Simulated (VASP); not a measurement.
InGaSe:

```
In Ga Se
1.0
     3.96218    0.00000    0.00000
    -1.98109    3.43135    0.00000
     0.00000    0.00000    5.65921
In Ga Se
1 1 1
Direct
  0.00000 0.00000 0.50000
  0.66667 0.33333 0.50000
  0.33333 0.66667 0.50000
```

The cell was generated, and may not be a known phase.

| Quantity | Value |
| --- | --- |
| Program | VASP 6.6.1 |
| Task | relaxation of cell and atoms |
| Functional | PBE |
| Potentials or basis | VASP PAW PBE potentials, release 64 (In_d, Ga_d, Se) |
| Cutoff | 500 eV |
| k mesh | 4 × 4 × 3 |
| Occupations | gaussian, width 0.15 eV |
| Spin | no spin polarisation |

At the start: pressure 71.3 GPa; volume 25.65 Å³/atom.

Problem. Where does the relaxation end?

Solution. Over 6 steps the energy falls by 3569.3 meV/atom and the volume is 44.86 Å³/atom (+74.9 %); space group P-6m2 (No. 187, to 0.1 Å) before and after.

The path:
```csv
step,energy change (eV),largest force (eV/Å),pressure (GPa),volume (Å³)
1,0.0000,0.0000,71.28,76.94
2,-1.8925,0.0000,-20.17,256.16
3,-10.4317,0.0000,-2.49,154.59
4,-10.5569,0.0000,-1.99,148.67
5,-10.7016,0.0000,0.52,131.04
6,-10.7080,0.0000,-0.20,134.57
```

Final structure:
```cif
data_structure
_symmetry_space_group_name_H-M 'P 1'
_symmetry_Int_Tables_number 1
_cell_length_a 5.2428
_cell_length_b 5.2428
_cell_length_c 5.6534
_cell_angle_alpha 90.000
_cell_angle_beta 90.000
_cell_angle_gamma 120.000
_cell_volume 134.57
loop_
_atom_site_label
_atom_site_type_symbol
_atom_site_fract_x
_atom_site_fract_y
_atom_site_fract_z
_atom_site_occupancy
In1 In 0.00000 0.00000 0.50000 1
Ga1 Ga 0.66667 0.33333 0.50000 1
Se1 Se 0.33333 0.66667 0.50000 1
```

Caveat: the k points lie up to 0.37 Å⁻¹ apart in the final cell, too coarse for converged energies and pressures of a metal; the volume moved by over 15 % at a fixed basis, so the end points are rough; the relaxation moved the vacuum too, so the length across it says nothing of the material.

Cost: the PBE cell relaxation behind this (3 atoms in its input) took 2.2 min on one MPI rank of Intel Xeon 8481C. The command was `mpirun -np 1 vasp_std > vasp.out`. The host was shared with other jobs.
